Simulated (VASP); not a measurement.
A run of VASP 6.6.1:

Contents of INCAR:

```
  PREC = Accurate
  ENCUT = 520
  EDIFF = 1E-6
  ISMEAR = -1
  SIGMA = 0.01
  LREAL = False
  LASPH = True
  NELM = 120
  ALGO = Normal
  ISIF = 2
  LWAVE = False
  LCHARG = False
  GGA = PE
  NBANDS = 106
  NELECT = 176.0
  GGA_COMPAT = False
```

Contents of KPOINTS:

```
Automatic mesh
0
Gamma
  1 1 1
```

Contents of POSCAR:

```
Ti7SiO15
1.0
    4.6435389800      4.6435389800      0.0000000000
   -4.6435389800      4.6435389800      0.0000000000
    0.0000000000      0.0000000000      5.9273749100
Ti Si O
7 1 15
Direct
   -0.0013291586      0.5081787857     -0.0431880898
    0.4988086694      0.0562012080     -0.0197827878
   -0.0006042805      0.0037572636      0.2097722886
   -0.0009797484      0.5041192741      0.4527707528
    0.4996425162     -0.0342074225      0.4632406490
   -0.0010896861      0.0019754330      0.7129110381
    0.4987214515      0.4685556661      0.7195259394
    0.4990111012      0.4699160510      0.2814605159
    0.2281324663      0.5112419666      0.2643244309
    0.6961001111     -0.0137091559      0.2576749443
   -0.0011581684      0.2138532710      0.0230041126
   -0.0009781333      0.7995683930      0.0093567559
    0.4990128241      0.3457441634      0.0279584137
    0.3024123424     -0.0138014347      0.2579428538
    0.7698643245      0.5113548115      0.2642108899
    0.2095761453      0.5022966341      0.7637504070
    0.6966388166      0.0080758448      0.7785859795
   -0.0011144517      0.2096006955      0.5119854988
    0.4989298055      0.6734548829      0.4995855746
   -0.0009727495      0.7949604851      0.5175749884
    0.4989584474      0.2878048415      0.4885005663
    0.3007741522      0.0087481768      0.7791680247
    0.7880909401      0.5023651164      0.7635491375
```

Potentials or basis: VASP PAW PBE potentials, release 64 (Ti_sv, Si, O).

Launch:

```console
$ cat potpaw_PBE.64/Ti_sv/POTCAR potpaw_PBE.64/Si/POTCAR potpaw_PBE.64/O/POTCAR > POTCAR
$ mpirun -np 1 vasp_gam > vasp.out
```

Hardware: 1 thread of AMD EPYC 9R45 96-Core Processor (Zen 5) (shared host).

Question: How long does it take, and how much memory?

Answer: Run time: 34 s on 1 thread of AMD EPYC 9R45 96-Core Processor (Zen 5), on a shared host, peak memory 0.29 GiB. Counts: scf iterations 20, k points 1.
